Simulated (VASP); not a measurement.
Set up this calculation in VASP 6.6.1, as the native input.

| Item | Value |
| --- | --- |
| Task | single point |
| Functional | PBEsol |
| Potentials or basis | VASP PAW PBE potentials, release 64 (Yb, N) |
| Cutoff | 520 eV |
| k mesh | 12 × 12 × 10 |
| Occupations | gaussian, width 0.05 eV |
| Spin | collinear spin, ferromagnetic start |
| Starting moments | [0.65, 0.0] μB |
| Dipole correction | no |
| Further INCAR settings | ALGO = Normal; EDIFF = 1e-07; NBANDS = 26 |

The structure of YbN lies in POSCAR:

```
YbN
1.0
    3.2599928815      0.0000000000      0.0000000000
   -1.6299964407      2.8232366515      0.0423485498
    0.0000000000      0.0444852273      2.9656818206
Yb N
1 1
Direct
    0.0000000000      0.0000000000      0.0000000000
    0.6666666667      0.3333333333      0.5000000000
```

These files were run (other wordings do the same):

INCAR

```
SYSTEM = YbN
PREC = Accurate
ENCUT = 520
EDIFF = 1E-7
ISMEAR = 0
SIGMA = 0.05
LREAL = .False.
LASPH = .True.
NELM = 150
ALGO = Normal
ISIF = 2
LWAVE = .False.
LCHARG = .False.
ISPIN = 2
MAGMOM = 0.65 0
LORBIT = 11
LMAXMIX = 6
GGA = PS
NBANDS = 26
```

KPOINTS

```
Automatic mesh
0
Gamma
  12 12 10
  0 0 0
```

Potentials or basis: VASP PAW PBE potentials, release 64 (Yb, N).

Launch:

```bash
$ cat potpaw_PBE.64/Yb/POTCAR potpaw_PBE.64/N/POTCAR > POTCAR
$ mpirun -np 1 vasp_std > vasp.out
```

Results of the run:

```
Pressure                                              : 0.6 GPa
Largest force                                         : 0.015 eV/Å
Net moment                                            : 0.88 μB per cell
Site moments                                          : Yb +0.59; N +0.21 μB
Valence electrons inside the program's atomic spheres : Yb 22.30; N 3.63
```

Caveat: the PAW data sets were made with another functional, which shifts forces and pressure a little.

Wall time 9.2 min on 1 thread of Intel(R) Xeon(R) Platinum 8375C CPU @ 2.90GHz (Ice Lake), with other jobs on the host, peak memory 0.53 GiB.
